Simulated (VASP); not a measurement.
# Li (Im-3m) in VASP: elastic constants with PBE+D4

Aim: the elastic constants of Li with PBE+D4.

Program: VASP 6.6.1. These are calculated values, not measurements. Logs are shortened: lines on timing, memory, paths and dates and some standing lists are left out, and cuts for length are marked.

**1. The cell of the first run**

Symmetry: Im-3m, No. 229, cubic system. The conventional cell has a = 3.509 Å, b = 3.509 Å, c = 3.509 Å, α = 90.00°, β = 90.00°, γ = 90.00°. Within 4.0 Å of Li (site symmetry m-3m) lie 14 Li at 3.04 to 3.51 Å.

**2. Elastic constants, PBE+D4**

INCAR reads:

```
SYSTEM = Li
PREC = Accurate
ENCUT = 600
EDIFF = 1E-8
ISMEAR = 1
SIGMA = 0.01
LREAL = .FALSE.
LASPH = .TRUE.
NELM = 80
ALGO = Normal
ISIF = 3
LWAVE = .FALSE.
LCHARG = .FALSE.
GGA = PE
IVDW = 13
IBRION = 6
NFREE = 2
POTIM = 0.015
NSW = 1
```

KPOINTS reads:

```
Automatic mesh
0
G
  9 9 9
  0 0 0
```

POSCAR reads:

```
Li
1.0
   -1.7546500000      1.7546500000      1.7546500000
    1.7546500000     -1.7546500000      1.7546500000
    1.7546500000      1.7546500000     -1.7546500000
Li
1
Direct
    0.0000000000      0.0000000000      0.0000000000
```

Potentials or basis: VASP PAW PBE potentials, release 64 (Li_sv).

On the command line:

```console
$ cat potpaw_PBE.64/Li_sv/POTCAR > POTCAR
$ mpirun -np 1 vasp_std > vasp.out
```

OUTCAR:

```text
SYSTEM = Li
   PREC = Accurate
   ENCUT = 600
   EDIFF = 1E-8
   ISMEAR = 1
   LREAL = .FALSE.
   LASPH = .TRUE.
   NELM = 80
   ISIF = 3
   GGA = PE
   IVDW = 13
   IBRION = 6
   NFREE = 2
   POTIM = 0.015
   NSW = 1

 ion  position               nearest neighbor table
   1  0.000  0.000  0.000-

  LATTYP: Found a body centered cubic cell.
 ALAT       =     3.5093000000

  Lattice vectors:

 A1 = (  -1.7546500000,   1.7546500000,   1.7546500000)
 A2 = (   1.7546500000,  -1.7546500000,   1.7546500000)
 A3 = (   1.7546500000,   1.7546500000,  -1.7546500000)

Analysis of symmetry for initial positions (statically):
=====================================================================
 Subroutine PRICEL returns:
 Original cell was already a primitive cell.

 Routine SETGRP: Setting up the symmetry group for a
 body centered cubic supercell.

 Subroutine GETGRP returns: Found 48 space group operations
 (whereof 48 operations were pure point group operations)
 out of a pool of 48 trial point group operations.

The static configuration has the point symmetry O_h .

Analysis of symmetry for dynamics (positions and initial velocities):
=====================================================================
 Subroutine PRICEL returns:
 Original cell was already a primitive cell.

 Routine SETGRP: Setting up the symmetry group for a
 body centered cubic supercell.

 Subroutine GETGRP returns: Found 48 space group operations
 (whereof 48 operations were pure point group operations)
 out of a pool of 48 trial point group operations.

The dynamic configuration has the point symmetry O_h .

 Subroutine INISYM returns: Found 48 space group operations
 (whereof 48 operations are pure point group operations),
 and found     1 'primitive' translations

----------------------------------------------------------------------------------------

                                     Primitive cell

  volume of cell :      21.6088

  direct lattice vectors                    reciprocal lattice vectors
    -1.754650000  1.754650000  1.754650000     0.000000000  0.284957114  0.284957114
     1.754650000 -1.754650000  1.754650000     0.284957114  0.000000000  0.284957114
     1.754650000  1.754650000 -1.754650000     0.284957114  0.284957114  0.000000000

  length of vectors
     3.039142950  3.039142950  3.039142950     0.402990215  0.402990215  0.402990215

  position of ions in fractional coordinates (direct lattice)
     0.000000000  0.000000000  0.000000000

  ion indices of the primitive-cell ions
   primitive index   ion index
                 1           1

----------------------------------------------------------------------------------------

 KPOINTS: Automatic mesh

Automatic generation of k-mesh.
 Grid dimensions read from file:
 generate k-points for:    9    9    9

 Generating k-lattice:

  Cartesian coordinates                     Fractional coordinates (reciprocal lattice)
     0.000000000  0.031661902  0.031661902     0.111111111  0.000000000  0.000000000
     0.031661902  0.000000000  0.031661902     0.000000000  0.111111111  0.000000000
     0.031661902  0.031661902  0.000000000     0.000000000  0.000000000  0.111111111

  Length of vectors
     0.044776691  0.044776691  0.044776691

  Shift w.r.t. Gamma in fractional coordinates (k-lattice)
     0.000000000  0.000000000  0.000000000

 Subroutine IBZKPT returns following result:
 ===========================================

 Found     35 irreducible k-points:

 Following reciprocal coordinates:
            Coordinates               Weight
  0.000000  0.000000  0.000000      1.000000
  0.111111  0.000000  0.000000     12.000000
  0.222222  0.000000  0.000000     12.000000
  0.333333  0.000000  0.000000     12.000000
  0.444444  0.000000  0.000000     12.000000
  0.111111  0.111111  0.000000     24.000000
[... 16 lines left out ...]
 -0.333333  0.444444  0.111111     48.000000
 -0.444444 -0.444444  0.111111     24.000000
 [... further k-points ...]
   k-points           NKPTS =     35   k-points in BZ     NKDIM =     35   number of bands    NBANDS=      5
   number of dos      NEDOS =    301   number of ions     NIONS =      1
   total plane-waves  NPLWV =  13824
   dimension x,y,z NGX =    24 NGY =   24 NGZ =   24
   dimension x,y,z NGXF=    48 NGYF=   48 NGZF=   48
   ions per type =               1
   NGX,Y,Z   is equivalent  to a cutoff of  13.13, 13.13, 13.13 a.u.
   NGXF,Y,Z  is equivalent  to a cutoff of  26.26, 26.26, 26.26 a.u.
 SYSTEM =  Li
   PREC   = accura    normal or accurate (medium, high low for compatibility)
   ISTART =      0    job   : 0-new  1-cont  2-samecut
   ICHARG =      2    charge: 1-file 2-atom 10-const
   ISPIN  =      1    spin polarized calculation?
   LNONCOLLINEAR =      F non collinear calculations
   LSORBIT =      F    spin-orbit coupling
   LASPH  =      T    aspherical Exc in radial PAW
   ENCUT  =  600.0 eV  44.10 Ry    6.64 a.u.   6.07  6.07  6.07*2*pi/ulx,y,z
   NELM   =     80;   NELMIN=  2; NELMDL= -5     # of ELM steps
   EDIFF  = 0.1E-07   stopping-criterion for ELM
   LREAL  =      F    real-space projection
   EDIFFG = 0.1E-06   stopping-criterion for IOM
   NSW    =     49    number of steps for IOM
   IBRION =      6    ionic relax: 0-MD 1-quasi-New 2-CG
   NFREE  =      2    steps in history (QN), initial steepest desc. (CG)
   ISIF   =      3    stress and relaxation
   ISYM   =      2    0-nonsym 1-usesym 2-fastsym
   POTIM  = 0.0150    time-step for ionic-motion
   TEBEG  =    0.0;   TEEND  =   0.0 temperature during run
   PSTRESS=    0.0 pullay stress
   NELECT =       3.0000    total number of electrons
   NUPDOWN=      -1.0000    fix difference up-down
   EMIN   =  10.00;   EMAX   =-10.00  energy-range for DOS
   EFERMI =   0.00;   METHOD = LEGACY
   ISMEAR =     1;   SIGMA  =   0.01  broadening in eV -4-tet -1-fermi 0-gaus
   EFERMI_NEDOS =   21; number of points for ismear=-14 and -15
   IALGO  =     38    algorithm
   IMIX   =      4    mixing-type and parameters
     AMIX     =   0.40;   BMIX     =  1.00
     AMIX_MAG =   1.60;   BMIX_MAG =  1.00
  volume/ion in A,a.u.               =      21.61       145.82
  Fermi-wavevector in a.u.,A,eV,Ry     =   0.847692  1.601906  9.776898  0.718582
  Thomas-Fermi vector in A             =   1.963238
   LORBIT       =      0    0 simple, 1 ext, 2 COOP (PROOUT), +10 PAW based schemes
   GGA     = PE    functional components
   LHFCALC =     F    Hartree Fock is set to
   AEXX    =    0.0000 exact exchange contribution
   IVDW    =    13    specifies the selected vdW correction
   LEPSILON=     F    determine dielectric tensor
   LRPA    =     F    only Hartree local field effects (RPA)
 finite differences with symmetry
 non-spin polarized calculation
 Methfessel and Paxton  Order N= 1 SIGMA  =   0.01
  energy-cutoff  :      600.00
  volume of cell :       21.61
 maximum number of plane-waves:       735
   NGX = 13   NGY = 13   NGZ = 13

--------------------------------------- Ionic step        1  -------------------------------------------

 number of electron       2.9999991 magnetization

 Free energy of the ion-electron system (eV)
  ---------------------------------------------------
  ext. energy  EPLUGINS =         0.00000000
  ---------------------------------------------------
  free energy    TOTEN  =        -1.90179879 eV

  energy without entropy =       -1.90163944  energy(sigma->0) =       -1.90174567

------------------------ aborting loop because EDIFF is reached ----------------------------------------

  DFT-D4 for vdW energy calculation

  Edisp (eV):   -0.01829
[... 102 lines left out ...]
  FREE ENERGIE OF THE ION-ELECTRON SYSTEM (eV)
  ---------------------------------------------------
  free  energy   TOTEN  =        -1.9238265996 eV

  energy  without entropy=       -1.9238251430  energy(sigma->0) =       -1.92382611

[... ionic steps 4 to 12 ...]

--------------------------------------- Ionic step       13  -------------------------------------------

 number of electron       2.9999992 magnetization

------------------------ aborting loop because EDIFF is reached ----------------------------------------
[... 73 lines left out ...]
--------------------------------------- Ionic step       15  -------------------------------------------

 number of electron       2.9999996 magnetization

 Free energy of the ion-electron system (eV)
  ---------------------------------------------------
  ext. energy  EPLUGINS =         0.00000000
  ---------------------------------------------------
  free energy    TOTEN  =        -1.90180573 eV

  energy without entropy =       -1.90164638  energy(sigma->0) =       -1.90175261

 E-fermi :   0.3888     XC(G=0):  -6.8907

 val. band max:        0.3869326826   @ k =  -0.3333   0.4444   0.1111
 cond. band min:       0.6453847264   @ k =  -0.4444   0.4444   0.1111
 fundamental gap:      0.2584520438
 Fermi energy:         0.3887810660

 k-point     1 :       0.0000    0.0000    0.0000
  band No.  band energies     occupation
      1     -46.1857      2.00000
      2      -3.0250      2.00000
      3      14.4004      0.00000
      4      14.4004      0.00000
      5      14.4005      0.00000
[... 177 lines left out ...]
 k-point    24 :      -0.4444   -0.4444    0.1111
  band No.  band energies     occupation
      1     -46.1685      2.00000
      2       1.5206      0.00000
      3       3.7016      0.00000
      4       7.5859      0.00000
      5      12.0200      0.00000

 [... further k-points ...]

------------------------ aborting loop because EDIFF is reached ----------------------------------------

  DFT-D4 for vdW energy calculation

  Edisp (eV):   -0.01829
[... 24 lines left out ...]
  FREE ENERGIE OF THE ION-ELECTRON SYSTEM (eV)
  ---------------------------------------------------
  free  energy   TOTEN  =        -1.9200982284 eV

  energy  without entropy=       -1.9199388732  energy(sigma->0) =       -1.92004511

 INTERNAL STRAIN TENSORS FROM STRAINED CELLS
 ============================================

 INTERNAL STRAIN TENSOR FOR ION    1 for displacements in x,y,z  (eV/Angst):
          X           Y           Z          XY          YZ          ZX
  --------------------------------------------------------------------------------
  x     0.00000     0.00000     0.00000     0.00000     0.00000    -0.00000
  y    -0.00000    -0.00000    -0.00000    -0.00000    -0.00000     0.00000
  z    -0.00000     0.00000     0.00000     0.00000     0.00000     0.00000

 INTERNAL STRAIN TENSORS FROM DISPLACED ATOMS
 ============================================

 INTERNAL STRAIN TENSOR FOR ION    1 for displacements in x,y,z  (eV/Angst):
          X           Y           Z          XY          YZ          ZX
  --------------------------------------------------------------------------------
  x     0.00000     0.00000     0.00000     0.00000     0.00000     0.00000
  y     0.00000     0.00000     0.00000     0.00000     0.00000     0.00000
  z     0.00000     0.00000     0.00000     0.00000     0.00000     0.00000

 Eigenvectors and eigenvalues of the dynamical matrix
 ----------------------------------------------------

   1 f  =    0.000000 THz     0.000000 2PiTHz    0.000000 cm-1     0.000000 meV
             X         Y         Z           dx          dy          dz
      0.000000  0.000000  0.000000    -0.643550   -0.765404    0.000000

   2 f  =    0.000000 THz     0.000000 2PiTHz    0.000000 cm-1     0.000000 meV
             X         Y         Z           dx          dy          dz
      0.000000  0.000000  0.000000     0.000000    0.000000    1.000000

   3 f  =    0.000000 THz     0.000000 2PiTHz    0.000000 cm-1     0.000000 meV
             X         Y         Z           dx          dy          dz
      0.000000  0.000000  0.000000    -0.765404    0.643550    0.000000

--------------------------------------------------------------------------------------------------------

 ELASTIC MODULI CONTR FROM IONIC RELAXATION (kBar)
 Direction    XX          YY          ZZ          XY          YZ          ZX
 --------------------------------------------------------------------------------
 XX           0.0000      0.0000      0.0000      0.0000      0.0000      0.0000
 YY           0.0000      0.0000      0.0000      0.0000      0.0000      0.0000
 ZZ           0.0000      0.0000      0.0000      0.0000      0.0000      0.0000
 XY           0.0000      0.0000      0.0000      0.0000      0.0000      0.0000
 YZ           0.0000      0.0000      0.0000      0.0000      0.0000      0.0000
 ZX           0.0000      0.0000      0.0000      0.0000      0.0000      0.0000
 --------------------------------------------------------------------------------

 TOTAL ELASTIC MODULI (kBar)
 Direction    XX          YY          ZZ          XY          YZ          ZX
 --------------------------------------------------------------------------------
 XX        -341.3758    332.4579    332.4579      0.0000     -0.0000     -0.0000
 YY         332.4579   -341.3758    332.4579     -0.0000     -0.0000     -0.0000
 ZZ         332.4579    332.4579   -341.3758      0.0000     -0.0000      0.0000
 XY           0.0000     -0.0000      0.0000   -227.6139     -0.0000      0.0000
 YZ          -0.0000     -0.0000     -0.0000     -0.0000   -227.6139     -0.0000
 ZX          -0.0000     -0.0000      0.0000      0.0000     -0.0000   -227.6139
 --------------------------------------------------------------------------------
```

Wall time 94 s (1 thread of Intel Xeon Platinum 8259CL at 2.50GHz (Skylake/Cascade Lake), shared host); peak memory 0.17 GiB.

Results:

```yaml
Elastic_constants_C11_C12_C44: -35, 32, -23 GPa
Voigt_bulk_modulus: 10 GPa
Dispersion_energy_per_atom: -0.018 eV
```

Elastic tensor in Voigt notation (GPa, in the Cartesian axes of the cell as first typed):
```
-35  32  32   0   0   0
 32 -35  32   0   0   0
 32  32 -35   0   0   0
  0   0   0 -23   0   0
  0   0   0   0 -23   0
  0   0   0   0   0 -23
```

Clamped-ion elastic tensor (GPa):
```
-35  32  32   0   0   0
 32 -35  32   0   0   0
 32  32 -35   0   0   0
  0   0   0 -23   0   0
  0   0   0   0 -23   0
  0   0   0   0   0 -23
```

Pressure term: the cell is under a tension of 1.0 GPa (a pressure of −1.0 GPa), the mean of the first three numbers on OUTCAR's first "in kB" line. VASP's IBRION = 6 tables leave the pressure out of the nine constants of the upper-left block (C11, C12, …, C33). This is a convention, and it matters only for a stressed cell: the moduli and the test of stability need the slopes of stress against strain, which include it. So 1.0 GPa was taken from those nine, and the others, such as C44, are unchanged. That makes C11 −35 GPa in place of −34, and the Voigt bulk modulus 10 GPa in place of 11. The table in the OUTCAR excerpt is as VASP printed it.

Caveat: the cell is under stress, which shifts elastic constants; the cutoff is under 1.25 times the usual one of these potentials, so pressure, stress and relaxed cells hold a basis-set (Pulay) error; the elastic tensor has a negative eigenvalue, so either the cell is unstable as it stands or the mesh is too thin.
